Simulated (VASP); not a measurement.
Set up this calculation in VASP 6.6.1, as the native input.

```yaml
Task: single point
Functional: r2SCAN
Dispersion: rVV10
Potentials_or_basis: VASP PAW PBE potentials, release 64 (Pb_d)
Cutoff: 550 eV
k_mesh: 12 × 12 × 12
Occupations: fermi-dirac, width 0.05 eV
Spin: no spin polarisation
Dipole_correction: no
Further_INCAR_settings: ALGO = Normal; EDIFF = 1e-06; NBANDS = 13
```

The system is Pb.

```
CELL_PARAMETERS angstrom
0.00000 2.48211 2.48211
2.48211 0.00000 2.48211
2.48211 2.48211 0.00000
ATOMIC_POSITIONS crystal
Pb 0.00000 0.00000 0.00000
```

These files were run (other wordings do the same):

POSCAR

```
Pb
1.0
    0.0000000000      2.4821051379      2.4821051379
    2.4821051379      0.0000000000      2.4821051379
    2.4821051379      2.4821051379      0.0000000000
Pb
1
Direct
    0.0000000000      0.0000000000      0.0000000000
```

INCAR.step1

```
SYSTEM = Pb
ALGO     = Normal         ! electronic algorithm
EDIFF    = 1E-5           ! SCF threshold, eV
ENCUT    = 550            ! plane-wave cutoff, eV
GGA      = PE             ! functional
GGA_COMPAT= .FALSE.      
ISMEAR   = -1             ! smearing method
LASPH    = .TRUE.         ! aspherical terms in the spheres
LCHARG   = .FALSE.        ! write CHGCAR
LREAL    = .FALSE.        ! projectors in reciprocal space
LWAVE    = .TRUE.         ! write WAVECAR
NBANDS   = 13             ! bands
NELM     = 120            ! most SCF steps
PREC     = Accurate       ! precision mode
SIGMA    = 0.05           ! smearing width, eV
```

INCAR.step2

```
SYSTEM = Pb
ALGO     = Normal         ! electronic algorithm
BPARAM   = 11.95        
CPARAM   = 0.0093       
EDIFF    = 1E-6           ! SCF threshold, eV
ENCUT    = 550            ! plane-wave cutoff, eV
GGA_COMPAT= .FALSE.      
ISIF     = 2              ! what is computed and relaxed
ISMEAR   = -1             ! smearing method
ISTART   = 1            
IVDW_NL  = 2            
LASPH    = .TRUE.         ! aspherical terms in the spheres
LCHARG   = .FALSE.        ! write CHGCAR
LMIXTAU  = .TRUE.       
LREAL    = .FALSE.        ! projectors in reciprocal space
LUSE_VDW = .TRUE.       
LWAVE    = .FALSE.        ! write WAVECAR
METAGGA  = R2SCAN         ! meta-GGA
NBANDS   = 13             ! bands
NELM     = 120            ! most SCF steps
PREC     = Accurate       ! precision mode
SIGMA    = 0.05           ! smearing width, eV
```

KPOINTS

```
k-points
0
G
  12 12 12
  0 0 0
```

Potentials or basis: VASP PAW PBE potentials, release 64 (Pb_d).

Run with:

```sh
$ cat potpaw_PBE.64/Pb_d/POTCAR > POTCAR
$ cp INCAR.step1 INCAR
$ mpirun -np 1 vasp_std > vasp.out
$ cp INCAR.step2 INCAR
$ mpirun -np 1 vasp_std > vasp.out
```

Results of the run:

| Quantity | Value |
| --- | --- |
| Pressure | 0.2 GPa |
| Band gap on the k mesh | zero (bands 7 and 8 overlap by 9.30 eV) |

Caveat: the PAW data sets were made with another functional, which shifts forces and pressure a little; spin-orbit coupling is left out, which moves the levels of the heavy elements.

Wall time 110 s on 1 thread of Intel Xeon 8481C, with other jobs on the host, peak memory 0.28 GiB.
